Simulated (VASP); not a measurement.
# NiGe3 in VASP: notebook

The runs below take NiGe3 through single point, with PBE.

Everything below comes from runs of VASP 6.6.1. Logs are shortened: lines on timing, memory, paths and dates and some standing lists are left out, and cuts for length are marked.

## Step 1: The cell of the first run

It takes space group P6_3/mmc (No. 194, hexagonal). The conventional cell has a = 3.143 Å, b = 3.143 Å, c = 15.487 Å, α = 90.00°, β = 90.00°, γ = 120.00°. Ni (site symmetry -3m) has 6 Ge at 2.44 Å and 6 Ni at 3.14 Å within 3.2 Å. Ge (site symmetry 3m) has 3 Ni at 2.44 Å and 9 Ge at 2.88 to 3.14 Å within 3.2 Å. Within 3.8 Å of Ge (site symmetry -6m2) lie 12 Ge at 2.88 to 3.14 Å.

The cell was generated, and may not be a known phase.

## Step 2: Single point, PBE

INCAR

```
ALGO = Normal ; EDIFF = 1E-7
ENCUT = 520 ; GGA = PE
ISIF = 2 ; ISMEAR = 0
LASPH = True ; LCHARG = True
LELF = True ; LREAL = False
LVHAR = True ; LWAVE = False
NBANDS = 62 ; NELM = 100
PREC = Accurate ; SIGMA = 0.1
```

KPOINTS

```
k-points
0
Gamma
  12 12 2
```

POSCAR

```
NiGe3
1.0
    3.1426910622      0.0000000000      0.0000000000
   -1.5713455311      2.7216502961      0.0000000000
    0.0000000000      0.0000000000     15.4869230231
Ni Ge
2 6
Direct
    0.0000000000      0.0000000000      0.0000000000
    0.0000000000      0.0000000000      0.5000000000
    0.3333333333      0.6666666667      0.1052392596
    0.6666666667      0.3333333333      0.6052392596
    0.3333333333      0.6666666667      0.3947607404
    0.6666666667      0.3333333333      0.8947607404
    0.3333333333      0.6666666667      0.7500000000
    0.6666666667      0.3333333333      0.2500000000
```

Potentials or basis: VASP PAW PBE potentials, release 64 (Ni, Ge_d).

Launch:

```bash
$ cat potpaw_PBE.64/Ni/POTCAR potpaw_PBE.64/Ge_d/POTCAR > POTCAR
$ mpirun -np 1 vasp_std > vasp.out
```

OUTCAR:

```text
EDIFF = 1E-7
   ENCUT = 520
   GGA = PE
   ISIF = 2
   ISMEAR = 0
   LASPH = True
   LREAL = False
   NELM = 100
   PREC = Accurate

 ion  position               nearest neighbor table
   1  0.000  0.000  0.000-   3 2.44   6 2.44   3 2.44   6 2.44   6 2.44   3 2.44
   2  0.000  0.000  0.500-   4 2.44   5 2.44   5 2.44   4 2.44   4 2.44   5 2.44
   3  0.333  0.667  0.105-   1 2.44   1 2.44   1 2.44   8 2.88   8 2.88   8 2.88
   4  0.667  0.333  0.605-   2 2.44   2 2.44   2 2.44   7 2.88   7 2.88   7 2.88
   5  0.333  0.667  0.395-   2 2.44   2 2.44   2 2.44   8 2.88   8 2.88   8 2.88
   6  0.667  0.333  0.895-   1 2.44   1 2.44   1 2.44   7 2.88   7 2.88   7 2.88
   7  0.333  0.667  0.750-   4 2.88   6 2.88   4 2.88   6 2.88   4 2.88   6 2.88
   8  0.667  0.333  0.250-   3 2.88   5 2.88   3 2.88   5 2.88   3 2.88   5 2.88

  LATTYP: Found a hexagonal cell.
 ALAT       =     3.1426910622
 C/A-ratio  =     4.9279177357

  Lattice vectors:

 A1 = (   3.1426910622,   0.0000000000,   0.0000000000)
 A2 = (  -1.5713455311,   2.7216502961,   0.0000000000)
 A3 = (   0.0000000000,   0.0000000000,  15.4869230231)

Analysis of symmetry for initial positions (statically):
=====================================================================
 Subroutine PRICEL returns:
 Original cell was already a primitive cell.

 Routine SETGRP: Setting up the symmetry group for a
 hexagonal supercell.

 Subroutine GETGRP returns: Found 24 space group operations
 (whereof 12 operations were pure point group operations)
 out of a pool of 24 trial point group operations.

The static configuration has the point symmetry D_3d.
 The point group associated with its full space group is D_6h.

Analysis of symmetry for dynamics (positions and initial velocities):
=====================================================================
 Subroutine PRICEL returns:
 Original cell was already a primitive cell.

 Routine SETGRP: Setting up the symmetry group for a
 hexagonal supercell.

 Subroutine GETGRP returns: Found 24 space group operations
 (whereof 12 operations were pure point group operations)
 out of a pool of 24 trial point group operations.

The dynamic configuration has the point symmetry D_3d.
 The point group associated with its full space group is D_6h.

 Subroutine INISYM returns: Found 24 space group operations
 (whereof 12 operations are pure point group operations),
 and found     1 'primitive' translations

----------------------------------------------------------------------------------------

                                     Primitive cell

  volume of cell :     132.4644

  direct lattice vectors                    reciprocal lattice vectors
     3.142691062  0.000000000  0.000000000     0.318198633  0.183712066  0.000000000
    -1.571345531  2.721650296  0.000000000     0.000000000  0.367424133  0.000000000
     0.000000000  0.000000000 15.486923023     0.000000000  0.000000000  0.064570606

  length of vectors
     3.142691062  3.142691062 15.486923023     0.367424133  0.367424133  0.064570606

  position of ions in fractional coordinates (direct lattice)
     0.000000000  0.000000000  0.000000000
     0.000000000  0.000000000  0.500000000
     0.333333333  0.666666667  0.105239260
     0.666666667  0.333333333  0.605239260
     0.333333333  0.666666667  0.394760740
     0.666666667  0.333333333  0.894760740
     0.333333333  0.666666667  0.750000000
     0.666666667  0.333333333  0.250000000

  ion indices of the primitive-cell ions
   primitive index   ion index
                 1           1
                 2           2
                 3           3
                 4           4
                 5           5
                 6           6
                 7           7
                 8           8

----------------------------------------------------------------------------------------

 KPOINTS: k-points

Automatic generation of k-mesh.
 Grid dimensions read from file:
 generate k-points for:   12   12    2

 Generating k-lattice:

  Cartesian coordinates                     Fractional coordinates (reciprocal lattice)
     0.026516553  0.015309339  0.000000000     0.083333333 -0.000000000  0.000000000
     0.000000000  0.030618678  0.000000000     0.000000000  0.083333333  0.000000000
     0.000000000  0.000000000  0.032285303     0.000000000  0.000000000  0.500000000

  Length of vectors
     0.030618678  0.030618678  0.032285303

  Shift w.r.t. Gamma in fractional coordinates (k-lattice)
     0.000000000  0.000000000  0.000000000

 Subroutine IBZKPT returns following result:
 ===========================================

 Found     38 irreducible k-points:

 Following reciprocal coordinates:
            Coordinates               Weight
  0.000000  0.000000  0.000000      1.000000
  0.083333  0.000000  0.000000      6.000000
  0.166667  0.000000  0.000000      6.000000
  0.250000  0.000000  0.000000      6.000000
  0.333333  0.000000  0.000000      6.000000
  0.416667 -0.000000  0.000000      6.000000
[... 16 lines left out ...]
  0.250000  0.000000  0.500000      6.000000
  0.333333  0.000000  0.500000      6.000000
 [... further k-points ...]
   k-points           NKPTS =     38   k-points in BZ     NKDIM =     38   number of bands    NBANDS=     62
   number of dos      NEDOS =    301   number of ions     NIONS =      8
   total plane-waves  NPLWV =  69120
   dimension x,y,z NGX =    24 NGY =   24 NGZ =  120
   dimension x,y,z NGXF=    48 NGYF=   48 NGZF=  240
   ions per type =               2   6
   NGX,Y,Z   is equivalent  to a cutoff of  12.70, 12.70, 12.88 a.u.
   NGXF,Y,Z  is equivalent  to a cutoff of  25.39, 25.39, 25.76 a.u.
 SYSTEM =  unknown system
   PREC   = accura    normal or accurate (medium, high low for compatibility)
   ISTART =      0    job   : 0-new  1-cont  2-samecut
   ICHARG =      2    charge: 1-file 2-atom 10-const
   ISPIN  =      1    spin polarized calculation?
   LNONCOLLINEAR =      F non collinear calculations
   LSORBIT =      F    spin-orbit coupling
   LASPH  =      T    aspherical Exc in radial PAW
   ENCUT  =  520.0 eV  38.22 Ry    6.18 a.u.   5.84  5.84 28.80*2*pi/ulx,y,z
   NELM   =    100;   NELMIN=  2; NELMDL= -5     # of ELM steps
   EDIFF  = 0.1E-06   stopping-criterion for ELM
   LREAL  =      F    real-space projection
   EDIFFG = 0.1E-05   stopping-criterion for IOM
   NSW    =      0    number of steps for IOM
   IBRION =     -1    ionic relax: 0-MD 1-quasi-New 2-CG
   NFREE  =      0    steps in history (QN), initial steepest desc. (CG)
   ISIF   =      2    stress and relaxation
   ISYM   =      2    0-nonsym 1-usesym 2-fastsym
   POTIM  = 0.5000    time-step for ionic-motion
   TEBEG  =    0.0;   TEEND  =   0.0 temperature during run
   PSTRESS=    0.0 pullay stress
   NELECT =     104.0000    total number of electrons
   NUPDOWN=      -1.0000    fix difference up-down
   EMIN   =  10.00;   EMAX   =-10.00  energy-range for DOS
   EFERMI =   0.00;   METHOD = LEGACY
   ISMEAR =     0;   SIGMA  =   0.10  broadening in eV -4-tet -1-fermi 0-gaus
   EFERMI_NEDOS =   21; number of points for ismear=-14 and -15
   IALGO  =     38    algorithm
   IMIX   =      4    mixing-type and parameters
     AMIX     =   0.40;   BMIX     =  1.00
     AMIX_MAG =   1.60;   BMIX_MAG =  1.00
  volume/ion in A,a.u.               =      16.56       111.74
  Fermi-wavevector in a.u.,A,eV,Ry     =   1.510264  2.853985 31.033496  2.280898
  Thomas-Fermi vector in A             =   2.620477
   LORBIT       =      0    0 simple, 1 ext, 2 COOP (PROOUT), +10 PAW based schemes
   GGA     = PE    functional components
   LHFCALC =     F    Hartree Fock is set to
   AEXX    =    0.0000 exact exchange contribution
   IVDW    =     0    specifies the selected vdW correction
   LEPSILON=     F    determine dielectric tensor
   LRPA    =     F    only Hartree local field effects (RPA)
 non-spin polarized calculation
 Gauss-broadening in eV      SIGMA  =   0.10
  energy-cutoff  :      520.00
  volume of cell :      132.46
 maximum number of plane-waves:      3592
 NGX is ok and might be reduce to    24
   NGX = 11   NGY = 11   NGZ = 57

 number of electron     104.0000067 magnetization

 Free energy of the ion-electron system (eV)
  ---------------------------------------------------
  ext. energy  EPLUGINS =         0.00000000
  ---------------------------------------------------
  free energy    TOTEN  =       -37.28867880 eV

  energy without entropy =      -37.27111084  energy(sigma->0) =      -37.27989482

 E-fermi :   7.4271     XC(G=0): -11.6790

 val. band max:        7.3404914692   @ k =   0.2500   0.0833   0.0000
 cond. band min:       7.4461366989   @ k =   0.2500   0.0833   0.5000
 fundamental gap:      0.1056452297
 Fermi energy:         7.4271492815

 k-point     1 :       0.0000    0.0000    0.0000
  band No.  band energies     occupation
      1     -17.4495      2.00000
      2     -17.4495      2.00000
      3     -17.4493      2.00000
      4     -17.4493      2.00000
      5     -17.4174      2.00000
      6     -17.4174      2.00000
[... 54 lines left out ...]
     61      14.2054      0.00000
     62      14.7246      0.00000

 k-point     2 :       0.0833    0.0000    0.0000
  band No.  band energies     occupation
      1     -17.4502      2.00000
      2     -17.4502      2.00000
      3     -17.4456      2.00000
      4     -17.4455      2.00000
      5     -17.4159      2.00000
      6     -17.4159      2.00000
[... 54 lines left out ...]
     61      13.9931      0.00000
     62      14.2579      0.00000

 k-point     3 :       0.1667    0.0000    0.0000
  band No.  band energies     occupation
      1     -17.4529      2.00000
      2     -17.4528      2.00000
      3     -17.4352      2.00000
      4     -17.4351      2.00000
      5     -17.4118      2.00000
      6     -17.4117      2.00000
[... 1354 lines left out ...]
     61      13.2109      0.00000
     62      13.2109      0.00000

 k-point    24 :       0.3333    0.0000    0.5000
  band No.  band energies     occupation
      1     -17.4619      2.00000
      2     -17.4619      2.00000
      3     -17.4247      2.00000
      4     -17.4247      2.00000
      5     -17.4104      2.00000
      6     -17.4104      2.00000
[... 54 lines left out ...]
     61      11.9670      0.00000
     62      11.9670      0.00000

 [... further k-points ...]
[... 5 lines left out ...]
  --------------------------------------------------------------------------------------
  -------------------------------------------------------------------------------------
  Total        0.0784609      0.0784609      0.1781012      0.0000000      0.0000000      0.0000000
  in kB        0.9489963      0.9489963      2.1541617      0.0000000      0.0000000      0.0000000
  external PRESSURE =       1.3507181 kB  Pullay stress =       0.0000000 kB

 VOLUME and BASIS-vectors are now :
 -----------------------------------------------------------------------------
  energy-cutoff  :      520.00
  volume of cell :      132.46
      direct lattice vectors                 reciprocal lattice vectors
     3.142691062  0.000000000  0.000000000     0.318198633  0.183712066  0.000000000
    -1.571345531  2.721650296  0.000000000     0.000000000  0.367424133  0.000000000
     0.000000000  0.000000000 15.486923023     0.000000000  0.000000000  0.064570606

 POSITION                                       TOTAL-FORCE (eV/Angst)
 -----------------------------------------------------------------------------------
      0.00000      0.00000      0.00000         0.000000     -0.000000      0.000000
      0.00000      0.00000      7.74346         0.000000     -0.000000      0.000000
     -0.00000      1.81443      1.62983        -0.000000      0.000000      0.011029
      1.57135      0.90722      9.37329        -0.000000      0.000000      0.011029
     -0.00000      1.81443      6.11363        -0.000000     -0.000000     -0.011029
      1.57135      0.90722     13.85709         0.000000      0.000000     -0.011029
     -0.00000      1.81443     11.61519         0.000000     -0.000000     -0.000000
      1.57135      0.90722      3.87173         0.000000     -0.000000      0.000000
 -----------------------------------------------------------------------------------
    total drift:                               -0.000000      0.000000      0.000000

  FREE ENERGIE OF THE ION-ELECTRON SYSTEM (eV)
  ---------------------------------------------------
  free  energy   TOTEN  =       -37.2886787998 eV

  energy  without entropy=      -37.2711108434  energy(sigma->0) =      -37.27989482
```

Run time: 12 min. Hardware: 1 thread of Intel Xeon 8259CL, shared host; peak memory 0.35 GiB.

Results:

```yaml
Free_energy: -37.2887 eV
Pressure: 0.1 GPa
Largest_force: 0.011 eV/Å
Band_gap_on_the_k_mesh: zero (bands 52 and 53 overlap by 6.11 eV)
```

Forces on the atoms (eV/Å):
```
Ni   0.000  0.000  0.000
Ni   0.000  0.000  0.000
Ge   0.000  0.000  0.011
Ge   0.000  0.000  0.011
Ge   0.000  0.000 -0.011
Ge   0.000  0.000 -0.011
Ge   0.000  0.000  0.000
Ge   0.000  0.000  0.000
```

Stress tensor (GPa, compression positive):
```
0.09 0.00 0.00
0.00 0.09 0.00
0.00 0.00 0.22
```

Spin polarisation is off, so any magnetic state and its effect on volume and gap are missing.

## Step 3: Single point, PBE

INCAR

```
PREC = Accurate
ENCUT = 520
EDIFF = 1E-6
ISMEAR = 0
SIGMA = 0.2
LREAL = False
LASPH = True
NELM = 60
ALGO = Normal
ISIF = 2
LWAVE = False
LCHARG = False
GGA = PE
NBANDS = 62
```

KPOINTS

```
Automatic mesh
0
Gamma
  6 6 2
```

POSCAR

```
NiGe3
1.0
    3.1337206494      0.0082574188     -0.0000641870
   -1.5596694500      2.7233738597     -0.0000615240
   -0.0005351980     -0.0002138340     15.5122957542
Ni Ge
2 6
Direct
   -0.0020719366      0.0000123490     -0.0000332900
    0.0011576940      0.0005233460      0.5000323795
    0.3310949744      0.6654827062      0.1050291045
    0.6672759869      0.3347467900      0.6050559530
    0.3350226499      0.6661336449      0.3949808250
    0.6646457445      0.3344935800      0.8949349278
    0.3347771159      0.6690541783      0.7499829483
    0.6680977710      0.3295534056      0.2500171517
```

Potentials or basis: VASP PAW PBE potentials, release 64 (Ni, Ge_d).

Launch:

```bash
$ cat potpaw_PBE.64/Ni/POTCAR potpaw_PBE.64/Ge_d/POTCAR > POTCAR
$ mpirun -np 1 vasp_std > vasp.out
```

It took 15 min on 1 thread of Intel Xeon 8259CL, shared host; peak memory 0.36 GiB.

Results (log left out):

| Quantity | Value |
| --- | --- |
| Free energy | -37.2696 eV |
| Pressure | 0.0 GPa |
| Largest force | 0.009 eV/Å |
| Band gap on the k mesh | zero (bands 52 and 53 overlap by 6.12 eV) |

Forces on the atoms (eV/Å):
```
Ni   0.003  0.000  0.002
Ni   0.000 -0.002 -0.002
Ge   0.009  0.001  0.002
Ge  -0.001  0.001  0.002
Ge  -0.002 -0.002 -0.002
Ge  -0.001  0.000 -0.002
Ge  -0.005  0.000  0.001
Ge  -0.002  0.002 -0.001
```

Stress tensor (GPa, compression positive):
```
 0.01 -0.06  0.02
-0.06 -0.07  0.01
 0.02  0.01  0.15
```

Levels at points of the mesh, in eV from the Fermi level:
| k point | band 49 | band 50 | band 51 | band 52 | band 53 | band 54 | band 55 | band 56 |
| --- | --- | --- | --- | --- | --- | --- | --- | --- |
| (0.00, 0.00, 0.00) | -0.50 | 2.12 | 4.56 | 5.17 | 5.29 | 5.38 | 5.49 | 5.97 |
| (0.50, 0.00, 0.00) | -1.24 | -1.24 | -1.15 | -0.76 | -0.31 | 1.18 | 1.48 | 1.89 |
| (0.00, 0.50, 0.00) | -1.24 | -1.24 | -1.16 | -0.77 | -0.32 | 1.16 | 1.52 | 1.89 |
| (0.50, 0.50, 0.00) | -1.23 | -1.23 | -1.15 | -0.75 | -0.30 | 1.22 | 1.35 | 1.90 |
| (0.00, 0.00, 0.50) | 0.62 | 0.62 | 5.25 | 5.27 | 5.36 | 5.39 | 6.22 | 6.23 |
| (0.50, 0.00, 0.50) | -1.24 | -1.24 | -0.86 | -0.86 | 0.60 | 0.60 | 1.68 | 1.69 |
| (0.00, 0.50, 0.50) | -1.24 | -1.24 | -0.87 | -0.87 | 0.60 | 0.60 | 1.72 | 1.73 |
| (0.50, 0.50, 0.50) | -1.23 | -1.23 | -0.85 | -0.85 | 0.62 | 0.62 | 1.56 | 1.57 |

Caveat: the k points lie up to 0.38 Å⁻¹ apart, too coarse for converged energies and pressures of a metal. Spin polarisation is off, so any magnetic state and its effect on volume and gap are missing.

The gap in the log of VASP goes by the Fermi energy; the results here count the filled bands.